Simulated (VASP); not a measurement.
A run of VASP 6.6.1 is set up as follows.

Contents of INCAR:

```
PREC = Accurate
ENCUT = 400
EDIFF = 1E-8
ISMEAR = -1
SIGMA = 0.08
LREAL = F
LASPH = T
NELM = 120
ALGO = Normal
ISIF = 2
LWAVE = F
LCHARG = F
GGA = PS
LEFG = T
NBANDS = 22
GGA_COMPAT = F
```

File KPOINTS:

```
Automatic mesh
0
Gamma
  9 9 3
```

POSCAR

```
Bi
1.0
    4.6280229066      0.0000000000      0.0000000000
   -2.3140114533      4.0079854064      0.0000000000
    0.0000000000      0.0000000000     12.0610000764
Bi
2
Direct
    0.3333333333      0.6666666667      0.2500000000
    0.6666666667      0.3333333333      0.7500000000
```

Potentials or basis: VASP PAW PBE potentials, release 64 (Bi_d).

The run is started by

```sh
$ cat potpaw_PBE.64/Bi_d/POTCAR > POTCAR
$ mpirun -np 1 vasp_std > vasp.out
```

Task: Estimate the pressure.

Result: -3.1 GPa.

Task: Estimate the band gap on the k mesh.

Result: Zero (bands 15 and 16 overlap by 1.93 eV).

Stress tensor (GPa, compression positive):
```
-4.53  0.00  0.00
 0.00 -4.53  0.00
 0.00  0.00 -0.32
```

Caveat: the cell stands under tension; without QUAD_EFG the Cq values of the log hold for a quadrupole moment of 1 mb, not for the nuclei; the PAW data sets were made with another functional, which shifts forces and pressure a little; spin-orbit coupling is left out, which moves the levels of the heavy elements.

Run time: the VASP run behind this (2 atoms in its input) took 91 s of wall time on one MPI rank of Intel Xeon 8481C. The host was shared with other jobs, which can slow a run.
